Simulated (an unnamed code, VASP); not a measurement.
# One calculation of Ba2F3, two programs

```
Ba F
1.0
     3.48941    2.01461    5.86658
    -3.48941    2.01461    5.86658
     0.00000   -4.02922    5.86658
Ba F
4 6
Cartesian
  0.0000 0.0000 6.4089
  0.0000 0.0000 2.3910
  0.0000 0.0000 11.1909
  0.0000 0.0000 15.2087
  -1.6232 2.0146 10.2665
  -0.9331 -2.4130 10.2665
  2.5563 0.3984 10.2665
  1.6232 -2.0146 7.3332
  0.9331 2.4130 7.3332
  -2.5563 -0.3984 7.3332
```

Alike in both runs: functional PBE; k mesh 6 × 6 × 6; occupations gaussian, width 0.1 eV; no spin polarisation.

The unnamed code relaxed the structure, and its values are those at the end. VASP's run is a single point on that final structure, the one shown.

```csv
,VASP,unnamed code
version,VASP 6.6.1,unnamed code
potentials or method,"VASP PAW PBE potentials, release 64 (Ba_sv, F)","scalar-relativistic, plane waves, PAW"
plane-wave cutoff (eV),520,420
valence electrons in the cell,82,82
```

```csv
,VASP,unnamed code,unnamed code less VASP
gap on the k mesh at the Fermi level (eV),none,none,-
pressure (GPa),0.6,0.0,-0.65
rms of the force components (eV/Å),0.022,0.002,-0.0199
```

A gap of «none» marks a metal or a gap that the smearing closes. With one functional, cell and mesh, what is left measures potentials, basis and numerics.

Spin-orbit coupling is off throughout.

Cost of the runs:

|  | unnamed code | VASP |
| --- | --- | --- |
| wall time | 119 s | not given |
| run on | 1 thread | 1 core |
| processor | Arm Neoverse V2 | AMD EPYC 7R43 (Zen 3) |
| launch command | `dft run input.yaml --threads 1 --pin off --max-ram 2560MiB --backend cpu --events-out ev --progress --plain --runs-dir out` | `mpirun -np 1 vasp_std > vasp.out` |

Each run was timed once on a host shared with other jobs, which can slow it. The unnamed code's time covers its whole relaxation, of 4 steps. The unnamed code was a development build.
